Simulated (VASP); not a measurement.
Set up this calculation in VASP 6.6.1, as the native input.

```
Task                               : single point
Functional                         : HSE06
Dispersion                         : D3(BJ)
Potentials or basis                : VASP PAW PBE potentials, release 64 (O, C, H)
Cutoff                             : 520 eV
k mesh                             : 1 × 1 × 1
Occupations                        : gaussian, width 0.005 eV
Spin                               : no spin polarisation
Dipole correction                  : no
Grid for exact exchange (PRECFOCK) : Normal
Further INCAR settings             : ALGO = Normal; EDIFF = 1e-06; NBANDS = 17
Share of exact exchange            : 0.25
Screening parameter                : 0.2079 1/Å
```

O2CH2, in a box:

```
O C H
1.0
    12.68974    0.00000    0.00000
     0.00000   13.18974    0.00000
     0.00000    0.00000   13.68974
O C H
2 1 2
Direct
  0.53554 0.49889 0.43563
  0.49868 0.40941 0.57071
  0.49542 0.48832 0.52718
  0.52478 0.56848 0.41387
  0.46006 0.55927 0.55655
```

One way to write it, as run:

POSCAR

```
H2CO2
1.0
   12.6897444414      0.0000000000      0.0000000000
    0.0000000000     13.1897444414      0.0000000000
    0.0000000000      0.0000000000     13.6897444414
O C H
2 1 2
Direct
    0.5355372600      0.4988879000      0.4356316500
    0.4986836000      0.4094148200      0.5707088200
    0.4954191900      0.4883150500      0.5271778200
    0.5247817700      0.5684804400      0.4138650300
    0.4600623300      0.5592739300      0.5565533000
```

INCAR.step1

```
ALGO = Normal
EDIFF = 1E-5
ENCUT = 520
GGA = PE
GGA_COMPAT = False
ISIF = 2
ISMEAR = 0
LASPH = True
LCHARG = False
LREAL = False
LWAVE = True
NBANDS = 17
NELM = 120
NELMDL = -8
PREC = Accurate
SIGMA = 0.005
```

INCAR.step2

```
ALGO = Normal
EDIFF = 1E-6
ENCUT = 520
GGA = PE
GGA_COMPAT = False
HFSCREEN = 0.2079
ISIF = 2
ISMEAR = 0
ISTART = 1
IVDW = 12
LASPH = True
LCHARG = False
LHFCALC = True
LREAL = False
LWAVE = False
NBANDS = 17
NELM = 120
PREC = Accurate
PRECFOCK = Normal
SIGMA = 0.005
VDW_A1 = 0.383
VDW_A2 = 5.685
VDW_S6 = 1.0
VDW_S8 = 2.31
```

KPOINTS

```
k-points
0
Gamma
  1 1 1
```

Potentials or basis: VASP PAW PBE potentials, release 64 (O, C, H).

Run with:

```console
$ cat potpaw_PBE.64/O/POTCAR potpaw_PBE.64/C/POTCAR potpaw_PBE.64/H/POTCAR > POTCAR
$ cp INCAR.step1 INCAR
$ mpirun -np 1 vasp_gam > vasp.out
$ cp INCAR.step2 INCAR
$ mpirun -np 1 vasp_gam > vasp.out
```

Results of the run:

- Largest force: 0.693 eV/Å
- Gap between the frontier levels: 7.27 eV
- Dispersion energy per atom: -0.005 eV

Caveat: the PAW data sets were made with another functional, which shifts forces and pressure a little.

Run time: 15 min on 1 thread of Intel(R) Xeon(R) Platinum 8375C CPU @ 2.90GHz (Ice Lake), on a shared host, peak memory 1.7 GiB.
